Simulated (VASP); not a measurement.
# BP in VASP: further runs

The runs below take BP through single point, with PBE.

All numbers are computed with VASP 6.6.1; they aren't measurements. Logs are shortened: lines on timing, memory, paths and dates and some standing lists are left out, and cuts for length are marked.

## 1. The cell of the first run

The structure is trigonal, space group R3m (No. 160). The conventional cell has a = 3.208 Å, b = 3.208 Å, c = 8.251 Å, α = 90.00°, β = 90.00°, γ = 120.00°. Within 2.6 Å of B (site symmetry 3m) lie 4 P at 1.98 to 2.05 Å. Within 2.6 Å of P (site symmetry 3m) lie 4 B at 1.98 to 2.05 Å.

## 2. Single point, PBE (strain along [111] +5.0%)

The input, INCAR:

```
SYSTEM = BP
PREC = Accurate ; ENCUT = 520
EDIFF = 1E-6 ; ISMEAR = 0
SIGMA = 0.01 ; LREAL = .False.
LASPH = .True. ; NELM = 80
ALGO = Normal ; ISIF = 2
LWAVE = .False. ; LCHARG = .False.
GGA = PE ; NBANDS = 11
```

The input, KPOINTS:

```
Automatic mesh
0
Gamma
  6 6 6
  0 0 0
```

The input, POSCAR:

```
BP
1.0
    0.0756105226      2.3439262006      2.3439262006
    2.3439262006      0.0756105226      2.3439262006
    2.3439262006      2.3439262006      0.0756105226
B P
1 1
Direct
    0.0007084724      0.0007084724      0.0007084724
    0.2492915276      0.2492915276      0.2492915276
```

Potentials or basis: VASP PAW PBE potentials, release 64 (B, P).

Launch:

```
> cat potpaw_PBE.64/B/POTCAR potpaw_PBE.64/P/POTCAR > POTCAR
> mpirun -np 1 vasp_std > vasp.out
```

OUTCAR:

```text
SYSTEM = BP
   PREC = Accurate
   ENCUT = 520
   EDIFF = 1E-6
   ISMEAR = 0
   LREAL = .False.
   LASPH = .True.
   NELM = 80
   ISIF = 2
   GGA = PE

 ion  position               nearest neighbor table
   1  0.001  0.001  0.001-   2 1.98   2 1.98   2 1.98   2 2.05
   2  0.249  0.249  0.249-   1 1.98   1 1.98   1 1.98   1 2.05

  LATTYP: Found a trigonal (rhomboedric) cell.
 ALAT       =     3.3156744440
 COS(alpha) =     0.5319812793

  Lattice vectors:

 A1 = (   0.0756105226,   2.3439262006,   2.3439262006)
 A2 = (   2.3439262006,   0.0756105226,   2.3439262006)
 A3 = (   2.3439262006,   2.3439262006,   0.0756105226)

Analysis of symmetry for initial positions (statically):
=====================================================================
 Subroutine PRICEL returns:
 Original cell was already a primitive cell.

 Routine SETGRP: Setting up the symmetry group for a
 trigonal (rhombohedral) supercell.

 Subroutine GETGRP returns: Found  6 space group operations
 (whereof  6 operations were pure point group operations)
 out of a pool of 12 trial point group operations.

The static configuration has the point symmetry C_3v.

Analysis of symmetry for dynamics (positions and initial velocities):
=====================================================================
 Subroutine PRICEL returns:
 Original cell was already a primitive cell.

 Routine SETGRP: Setting up the symmetry group for a
 trigonal (rhombohedral) supercell.

 Subroutine GETGRP returns: Found  6 space group operations
 (whereof  6 operations were pure point group operations)
 out of a pool of 12 trial point group operations.

The dynamic configuration has the point symmetry C_3v.

 Subroutine INISYM returns: Found  6 space group operations
 (whereof  6 operations are pure point group operations),
 and found     1 'primitive' translations

----------------------------------------------------------------------------------------

                                     Primitive cell

  volume of cell :      24.5092

  direct lattice vectors                    reciprocal lattice vectors
     0.075610523  2.343926201  2.343926201    -0.223926728  0.216929018  0.216929018
     2.343926201  0.075610523  2.343926201     0.216929018 -0.223926728  0.216929018
     2.343926201  2.343926201  0.075610523     0.216929018  0.216929018 -0.223926728

  length of vectors
     3.315674444  3.315674444  3.315674444     0.379815188  0.379815188  0.379815188

  position of ions in fractional coordinates (direct lattice)
     0.000708472  0.000708472  0.000708472
     0.249291528  0.249291528  0.249291528

  ion indices of the primitive-cell ions
   primitive index   ion index
                 1           1
                 2           2

----------------------------------------------------------------------------------------

 KPOINTS: Automatic mesh

Automatic generation of k-mesh.
 Grid dimensions read from file:
 generate k-points for:    6    6    6

 Generating k-lattice:

  Cartesian coordinates                     Fractional coordinates (reciprocal lattice)
    -0.037321121  0.036154836  0.036154836     0.166666667 -0.000000000 -0.000000000
     0.036154836 -0.037321121  0.036154836    -0.000000000  0.166666667 -0.000000000
     0.036154836  0.036154836 -0.037321121    -0.000000000 -0.000000000  0.166666667

  Length of vectors
     0.063302531  0.063302531  0.063302531

  Shift w.r.t. Gamma in fractional coordinates (k-lattice)
     0.000000000  0.000000000  0.000000000

 Subroutine IBZKPT returns following result:
 ===========================================

 Found     32 irreducible k-points:

 Following reciprocal coordinates:
            Coordinates               Weight
  0.000000  0.000000  0.000000      1.000000
  0.166667 -0.000000 -0.000000      6.000000
  0.333333  0.000000  0.000000      6.000000
  0.500000  0.000000 -0.000000      3.000000
  0.166667  0.166667  0.000000      6.000000
  0.333333  0.166667 -0.000000     12.000000
[... 16 lines left out ...]
  0.500000  0.500000  0.166667      6.000000
 -0.333333  0.500000  0.166667     12.000000
 [... further k-points ...]
   k-points           NKPTS =     32   k-points in BZ     NKDIM =     32   number of bands    NBANDS=     11
   number of dos      NEDOS =    301   number of ions     NIONS =      2
   total plane-waves  NPLWV =  21952
   dimension x,y,z NGX =    28 NGY =   28 NGZ =   28
   dimension x,y,z NGXF=    56 NGYF=   56 NGZF=   56
   ions per type =               1   1
   NGX,Y,Z   is equivalent  to a cutoff of  14.04, 14.04, 14.04 a.u.
   NGXF,Y,Z  is equivalent  to a cutoff of  28.08, 28.08, 28.08 a.u.
 SYSTEM =  BP
   PREC   = accura    normal or accurate (medium, high low for compatibility)
   ISTART =      0    job   : 0-new  1-cont  2-samecut
   ICHARG =      2    charge: 1-file 2-atom 10-const
   ISPIN  =      1    spin polarized calculation?
   LNONCOLLINEAR =      F non collinear calculations
   LSORBIT =      F    spin-orbit coupling
   LASPH  =      T    aspherical Exc in radial PAW
   ENCUT  =  520.0 eV  38.22 Ry    6.18 a.u.   6.16  6.16  6.16*2*pi/ulx,y,z
   NELM   =     80;   NELMIN=  2; NELMDL= -5     # of ELM steps
   EDIFF  = 0.1E-05   stopping-criterion for ELM
   LREAL  =      F    real-space projection
   EDIFFG = 0.1E-04   stopping-criterion for IOM
   NSW    =      0    number of steps for IOM
   IBRION =     -1    ionic relax: 0-MD 1-quasi-New 2-CG
   NFREE  =      0    steps in history (QN), initial steepest desc. (CG)
   ISIF   =      2    stress and relaxation
   ISYM   =      2    0-nonsym 1-usesym 2-fastsym
   POTIM  = 0.5000    time-step for ionic-motion
   TEBEG  =    0.0;   TEEND  =   0.0 temperature during run
   PSTRESS=    0.0 pullay stress
   NELECT =       8.0000    total number of electrons
   NUPDOWN=      -1.0000    fix difference up-down
   EMIN   =  10.00;   EMAX   =-10.00  energy-range for DOS
   EFERMI =   0.00;   METHOD = LEGACY
   ISMEAR =     0;   SIGMA  =   0.01  broadening in eV -4-tet -1-fermi 0-gaus
   EFERMI_NEDOS =   21; number of points for ismear=-14 and -15
   IALGO  =     38    algorithm
   IMIX   =      4    mixing-type and parameters
     AMIX     =   0.40;   BMIX     =  1.00
     AMIX_MAG =   1.60;   BMIX_MAG =  1.00
  volume/ion in A,a.u.               =      12.25        82.70
  Fermi-wavevector in a.u.,A,eV,Ry     =   1.127184  2.130069 17.286804  1.270544
  Thomas-Fermi vector in A             =   2.263869
   LORBIT       =      0    0 simple, 1 ext, 2 COOP (PROOUT), +10 PAW based schemes
   GGA     = PE    functional components
   LHFCALC =     F    Hartree Fock is set to
   AEXX    =    0.0000 exact exchange contribution
   IVDW    =     0    specifies the selected vdW correction
   LEPSILON=     F    determine dielectric tensor
   LRPA    =     F    only Hartree local field effects (RPA)
 non-spin polarized calculation
 Gauss-broadening in eV      SIGMA  =   0.01
  energy-cutoff  :      520.00
  volume of cell :       24.51
 maximum number of plane-waves:       672
 NGX is ok and might be reduce to    28
   NGX = 13   NGY = 13   NGZ = 13

 number of electron       8.0000000 magnetization

 Free energy of the ion-electron system (eV)
  ---------------------------------------------------
  ext. energy  EPLUGINS =         0.00000000
  ---------------------------------------------------
  free energy    TOTEN  =       -12.85317758 eV

  energy without entropy =      -12.85317758  energy(sigma->0) =      -12.85317758

 E-fermi :   7.1262     XC(G=0): -10.6997

 val. band max:        6.9826846167   @ k =   0.0000   0.0000   0.0000
 cond. band min:       8.1096220347   @ k =   0.5000   0.5000  -0.0000
 fundamental gap:      1.1269374180
 Fermi energy:         7.1261591148

 k-point     1 :       0.0000    0.0000    0.0000
  band No.  band energies     occupation
      1      -8.1659      2.00000
      2       6.6717      2.00000
      3       6.9827      2.00000
      4       6.9827      2.00000
      5       9.5321      0.00000
      6      10.5037      0.00000
      7      10.5037      0.00000
      8      13.6851      0.00000
      9      18.1326      0.00000
     10      18.8954      0.00000
     11      18.8954      0.00000

 k-point     2 :       0.1667   -0.0000   -0.0000
  band No.  band energies     occupation
      1      -7.6743      2.00000
      2       4.2544      2.00000
      3       6.0475      2.00000
      4       6.2872      2.00000
      5      10.3202      0.00000
      6      10.9452      0.00000
      7      11.3969      0.00000
      8      15.1005      0.00000
      9      17.4813      0.00000
     10      17.8704      0.00000
     11      19.3728      0.00000

 k-point     3 :       0.3333    0.0000    0.0000
  band No.  band energies     occupation
      1      -6.2757      2.00000
      2       0.4453      2.00000
      3       5.3078      2.00000
      4       5.4335      2.00000
      5      10.2589      0.00000
      6      11.4007      0.00000
      7      11.9063      0.00000
      8      16.5795      0.00000
      9      18.1223      0.00000
     10      19.0137      0.00000
     11      20.0043      0.00000
[... 267 lines left out ...]
 k-point    23 :       0.5000    0.5000    0.1667
  band No.  band energies     occupation
      1      -4.3972      2.00000
      2      -0.3917      2.00000
      3       1.7831      2.00000
      4       3.6028      2.00000
      5       9.1222      0.00000
      6      10.7761      0.00000
      7      16.7282      0.00000
      8      17.2364      0.00000
      9      19.8460      0.00000
     10      21.4480      0.00000
     11      23.4528      0.00000

 k-point    24 :      -0.3333    0.5000    0.1667
  band No.  band energies     occupation
      1      -3.3967      2.00000
      2      -1.1124      2.00000
      3       1.7772      2.00000
      4       2.0171      2.00000
      5      10.5176      0.00000
      6      11.4659      0.00000
      7      15.4366      0.00000
      8      16.6046      0.00000
      9      19.4069      0.00000
     10      22.5631      0.00000
     11      22.7732      0.00000

 [... further k-points ...]

------------------------ aborting loop because EDIFF is reached ----------------------------------------

  FORCE on cell =-STRESS in cart. coord.  units (eV):
  Direction    XX          YY          ZZ          XY          YZ          ZX
  --------------------------------------------------------------------------------------
  -------------------------------------------------------------------------------------
  Total       -0.9004816     -0.9004816     -0.9004816     -0.8420359     -0.8420359     -0.8420359
  in kB      -58.8647955    -58.8647955    -58.8647955    -55.0441838    -55.0441838    -55.0441838
  external PRESSURE =     -58.8647955 kB  Pullay stress =       0.0000000 kB

 VOLUME and BASIS-vectors are now :
 -----------------------------------------------------------------------------
  energy-cutoff  :      520.00
  volume of cell :       24.51
      direct lattice vectors                 reciprocal lattice vectors
     0.075610523  2.343926201  2.343926201    -0.223926728  0.216929018  0.216929018
     2.343926201  0.075610523  2.343926201     0.216929018 -0.223926728  0.216929018
     2.343926201  2.343926201  0.075610523     0.216929018  0.216929018 -0.223926728

 POSITION                                       TOTAL-FORCE (eV/Angst)
 -----------------------------------------------------------------------------------
      0.00337      0.00337      0.00337         0.013659      0.013659      0.013659
      1.18749      1.18749      1.18749        -0.013659     -0.013659     -0.013659
 -----------------------------------------------------------------------------------
    total drift:                               -0.000003     -0.000003     -0.000003

  FREE ENERGIE OF THE ION-ELECTRON SYSTEM (eV)
  ---------------------------------------------------
  free  energy   TOTEN  =       -12.8531775808 eV

  energy  without entropy=      -12.8531775808  energy(sigma->0) =      -12.85317758
```

Wall time 5.6 s (1 thread of Intel Xeon 6975P-C (Granite Rapids), shared host); peak memory 0.14 GiB.

What came out:

* Free energy: -12.8532 eV
* Pressure: -5.9 GPa
* Largest force: 0.024 eV/Å
* Band gap on the k mesh: 1.13 eV, indirect (least direct gap 2.55 eV)

Forces on the atoms (eV/Å):
```
B    0.014  0.014  0.014
P   -0.014 -0.014 -0.014
```

Caveat: the cell differs from its parent crystal (strain along [111] +5.0%). A k mesh can miss the band edges.

## 3. Single point, PBE (epitaxial 111 strain +5.0%)

The input, INCAR:

```
PREC = Accurate
ENCUT = 520
EDIFF = 1E-7
ISMEAR = 0
SIGMA = 0.01
LREAL = F
LASPH = T
NELM = 100
ALGO = Normal
ISIF = 2
LWAVE = F
LCHARG = F
GGA = PE
NBANDS = 11
```

The input, KPOINTS:

```
regular mesh
0
Gamma
  6 6 6
```

The input, POSCAR:

```
BP
1.0
   -0.0874149876      2.2943164744      2.2943164744
    2.2943164744     -0.0874149876      2.2943164744
    2.2943164744      2.2943164744     -0.0874149876
B P
1 1
Direct
   -0.0011357198     -0.0011357198     -0.0011357198
    0.2511357198      0.2511357198      0.2511357198
```

Potentials or basis: VASP PAW PBE potentials, release 64 (B, P).

Launch:

```
> cat potpaw_PBE.64/B/POTCAR potpaw_PBE.64/P/POTCAR > POTCAR
> mpirun -np 1 vasp_std > vasp.out
```

Run time: 3.5 s. Hardware: 1 thread of Intel Xeon 6975P-C (Granite Rapids), shared host; peak memory 0.13 GiB.

Results (log left out):

* Free energy: -12.7845 eV
* Pressure: -11.0 GPa
* Largest force: 0.034 eV/Å
* Band gap on the k mesh: 1.08 eV, indirect (least direct gap 2.83 eV)

Forces on the atoms (eV/Å):
```
B   -0.020 -0.020 -0.020
P    0.020  0.020  0.020
```

Stress tensor (GPa, compression positive):
```
-11.01   5.94   5.94
  5.94 -11.01   5.94
  5.94   5.94 -11.01
```

Levels at points of the mesh, in eV from the valence-band top:
```csv
k point,band 1,band 2,band 3,band 4,band 5,band 6,band 7,band 8
"(0.00, 0.00, 0.00)",-14.86,-0.25,-0.25,0.00,2.83,2.83,3.47,6.20
"(0.50, 0.00, 0.00)",-12.00,-8.59,-1.70,-1.65,3.29,4.30,4.94,9.76
"(0.50, 0.50, 0.00)",-10.46,-8.29,-4.23,-3.66,1.08,1.86,10.85,11.20
"(0.50, 0.50, 0.50)",-11.42,-8.56,-2.15,-2.15,2.39,4.22,4.22,9.26
```

Caveat: the cell differs from its parent crystal (epitaxial 111 strain +5.0%).

## 4. Single point, PBE (strain -1.0%)

The input, INCAR:

```
ALGO = Normal ; EDIFF = 1E-6
ENCUT = 520 ; GGA = PE
ISIF = 2 ; ISMEAR = -1
LASPH = True ; LCHARG = True
LELF = True ; LREAL = False
LVHAR = True ; LWAVE = False
NBANDS = 11 ; NELM = 80
PREC = Accurate ; SIGMA = 0.02
```

The input, KPOINTS:

```
k-points
0
Gamma
  10 10 10
```

The input, POSCAR:

```
BP
1.0
    0.0000000000      2.2456325213      2.2456325213
    2.2456325213      0.0000000000      2.2456325213
    2.2456325213      2.2456325213      0.0000000000
B P
1 1
Direct
    0.0000000000      0.0000000000      0.0000000000
    0.2500000000      0.2500000000      0.2500000000
```

Launch:

```
> cat potpaw_PBE.64/B/POTCAR potpaw_PBE.64/P/POTCAR > POTCAR
> mpirun -np 1 vasp_std > vasp.out
```

It took 5 s on 1 thread of Intel Xeon 6975P-C (Granite Rapids), shared host; peak memory 0.13 GiB.

The run converged. Its results:

| Property | Result |
| --- | --- |
| Free energy | -12.9143 eV |
| Pressure | 6.3 GPa |
| Band gap on the k mesh | 1.20 eV, indirect (least direct gap 3.45 eV) |

Levels at points of the mesh, in eV from the valence-band top:
```tsv
k point	band 2	band 3	band 4	band 5	band 6	band 7
(0.00, 0.00, 0.00)	0.00	0.00	0.00	3.45	3.45	3.45
(0.50, 0.00, 0.00)	-9.26	-1.79	-1.79	3.97	4.73	4.73
(0.50, 0.50, 0.00)	-8.74	-4.23	-4.23	1.27	1.63	12.42
```

Caveat: the cell differs from its parent crystal (strain -1.0%).

## 5. Single point, PBE

This run uses another cell than the first one, of 11.67 Å³/atom, 0.952 times its volume.

The input, INCAR:

```
SYSTEM = BP
ALGO     = Normal         ! electronic algorithm
EDIFF    = 1E-6           ! SCF threshold, eV
ENCUT    = 520            ! plane-wave cutoff, eV
GGA      = PE             ! functional
ISIF     = 2              ! what is computed and relaxed
ISMEAR   = -1             ! smearing method
LASPH    = .TRUE.         ! aspherical terms in the spheres
LCHARG   = .TRUE.         ! write CHGCAR
LELF     = .TRUE.         ! ELF
LREAL    = .FALSE.        ! projectors in reciprocal space
LVHAR    = .TRUE.       
LWAVE    = .FALSE.        ! write WAVECAR
NBANDS   = 11             ! bands
NELM     = 60             ! most SCF steps
PREC     = Accurate       ! precision mode
SIGMA    = 0.02           ! smearing width, eV
```

The input, KPOINTS:

```
k-points
0
G
  10 10 10
  0 0 0
```

The input, POSCAR:

```
BP
1.0
    0.0000000000      2.2683156780      2.2683156780
    2.2683156780      0.0000000000      2.2683156780
    2.2683156780      2.2683156780      0.0000000000
B P
1 1
Direct
    0.0000000000      0.0000000000      0.0000000000
    0.2500000000      0.2500000000      0.2500000000
```

Launch:

```
> cat potpaw_PBE.64/B/POTCAR potpaw_PBE.64/P/POTCAR > POTCAR
> mpirun -np 1 vasp_std > vasp.out
```

It took 4 s on 1 thread of Intel Xeon 6975P-C (Granite Rapids), shared host; peak memory 0.13 GiB.

The run converged. Its results:

```yaml
Free_energy: -12.9303 eV
Pressure: 1.0 GPa
Band_gap_on_the_k_mesh: 1.24 eV, indirect (least direct gap 3.40 eV)
```

Levels at points of the mesh, in eV from the valence-band top:
| k point | band 2 | band 3 | band 4 | band 5 | band 6 | band 7 |
| --- | --- | --- | --- | --- | --- | --- |
| (0.00, 0.00, 0.00) | 0.00 | 0.00 | 0.00 | 3.40 | 3.40 | 3.40 |
| (0.50, 0.00, 0.00) | -9.04 | -1.76 | -1.76 | 3.79 | 4.71 | 4.71 |
| (0.50, 0.50, 0.00) | -8.59 | -4.12 | -4.12 | 1.33 | 1.66 | 12.13 |

A k mesh can miss the band edges. Expect the measured gap to be larger: semilocal functionals such as PBE lack the derivative discontinuity.

## 6. Single point, PBE (shear xy strain -2.0%)

The input, INCAR:

```
PREC = Accurate
ENCUT = 520
EDIFF = 1E-7
ISMEAR = 0
SIGMA = 0.01
LREAL = F
LASPH = T
NELM = 100
ALGO = Normal
ISIF = 2
LWAVE = F
LCHARG = T
GGA = PE
LELF = T
LVHAR = T
NBANDS = 11
```

The input, KPOINTS:

```
regular mesh
0
Gamma
  6 6 6
```

The input, POSCAR:

```
BP
1.0
   -0.0226831568      2.2683156780      2.2683156780
    2.2683156780     -0.0226831568      2.2683156780
    2.2456325213      2.2456325213      0.0000000000
B P
1 1
Direct
   -0.0007706352     -0.0007706352      0.0007706352
    0.2507706352      0.2507706352      0.2492293648
```

Potentials or basis: VASP PAW PBE potentials, release 64 (B, P).

Launch:

```
> cat potpaw_PBE.64/B/POTCAR potpaw_PBE.64/P/POTCAR > POTCAR
> mpirun -np 1 vasp_std > vasp.out
```

It took 4.1 s on 1 thread of Intel Xeon 6975P-C (Granite Rapids), shared host; peak memory 0.13 GiB.

It converged, with:

| Quantity | Value |
| --- | --- |
| Free energy | -12.9077 eV |
| Pressure | 1.2 GPa |
| Largest force | 0.010 eV/Å |
| Band gap on the k mesh | 1.14 eV, indirect (least direct gap 3.15 eV) |

Forces in eV/Å, atoms in the order of the input:
```
B    0.000  0.000 -0.010
P    0.000  0.000  0.010
```

Stress tensor (GPa, compression positive):
```
1.26 3.77 0.00
3.77 1.26 0.00
0.00 0.00 1.18
```

Levels at points of the mesh, in eV from the valence-band top:
```
           k point  band 2  band 3  band 4  band 5  band 6  band 7
(0.00, 0.00, 0.00)   -0.16   -0.09    0.00    3.15    3.30    3.49
(0.50, 0.00, 0.00)   -9.13   -1.79   -1.75    3.83    4.62    4.76
(0.50, 0.50, 0.00)   -8.67   -4.36   -4.04    1.14    1.68   11.97
(0.00, 0.00, 0.50)   -9.12   -1.93   -1.89    3.56    4.50    4.65
(0.50, 0.00, 0.50)   -8.67   -4.20   -4.20    1.24    1.57   12.02
```

Caveat: the cell differs from its parent crystal (shear xy strain -2.0%).

## 7. Summary

| cell | k mesh | smearing | gap on the mesh (eV) | pressure (GPa) | largest force (eV/Å) |
| --- | --- | --- | --- | --- | --- |
| a = 3.316 Å, angles 57.9°, 2 atoms | 6 × 6 × 6 | gaussian 0.01 eV | 1.13 | -5.9 | 0.02 |
| a = 3.246 Å, angles 62.5°, 2 atoms | 6 × 6 × 6 | gaussian 0.01 eV | 1.08 | -11.0 | 0.03 |
| a = 3.176 Å, angles 60.0°, 2 atoms | 10 × 10 × 10 | fermi-dirac 0.02 eV | 1.20 | 6.3 | - |
| a = 3.208 Å, angles 60.0°, 2 atoms | 10 × 10 × 10 | fermi-dirac 0.02 eV | 1.24 | 1.0 | - |
| a = 3.208, b = 3.208, c = 3.176 Å, angles 60.3, 60.3, 60.7°, 2 atoms | 6 × 6 × 6 | gaussian 0.01 eV | 1.14 | 1.2 | 0.01 |

Alike in all rows: task single point; level PBE; potentials or basis VASP PAW PBE potentials, release 64 (B, P); no spin polarisation; cutoff (eV) 520.

Total energies depend on the potentials used, so only differences within one code and one set of settings carry meaning.
